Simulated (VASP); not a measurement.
GaN, 4 atoms in the cell. The structure is hexagonal, space group P6_3mc (No. 186). Conventional cell: a = 3.246 Å, b = 3.246 Å, c = 5.135 Å, α = 90.00°, β = 90.00°, γ = 120.00°. Within 2.6 Å of Ga (site symmetry 3m) lie 4 N at 1.96 to 1.97 Å. Within 2.6 Å of N (site symmetry 3m) lie 4 Ga at 1.96 to 1.97 Å.  This cell differs from its parent crystal: film at in-plane strain +0.02.

| Item | Value |
| --- | --- |
| Program | VASP 6.6.1 |
| Task | single point |
| Functional | PBEsol |
| Potentials or basis | VASP PAW PBE potentials, release 64 (Ga_d, N) |
| Cutoff | 520 eV |
| k mesh | 8 × 8 × 4 |
| Occupations | gaussian, width 0.01 eV |
| Spin | non-collinear spin, zero start, spin-orbit coupling |
| Starting moments | [[0.0, 0.0, 0.0], [0.0, 0.0, 0.0], [0.0, 0.0, 0.0], [0.0, 0.0, 0.0]] μB |
| Dipole correction | no |
| Further INCAR settings | ALGO = Normal; EDIFF = 1e-07; NBANDS = 50 |

Potentials or basis: VASP PAW PBE potentials, release 64 (Ga_d, N).

Command:

```bash
$ cat potpaw_PBE.64/Ga_d/POTCAR potpaw_PBE.64/N/POTCAR > POTCAR
$ mpirun -np 1 vasp_ncl > vasp.out
```

Hardware: 1 thread of Intel(R) Xeon(R) Platinum 8559C (Emerald Rapids) (shared host).

Task: Estimate the wall time of this run.

Result: It took 2.1 min on 1 thread of Intel(R) Xeon(R) Platinum 8559C (Emerald Rapids), with other jobs on the host, peak memory 0.32 GiB. Counts: scf iterations 16, k points 40.
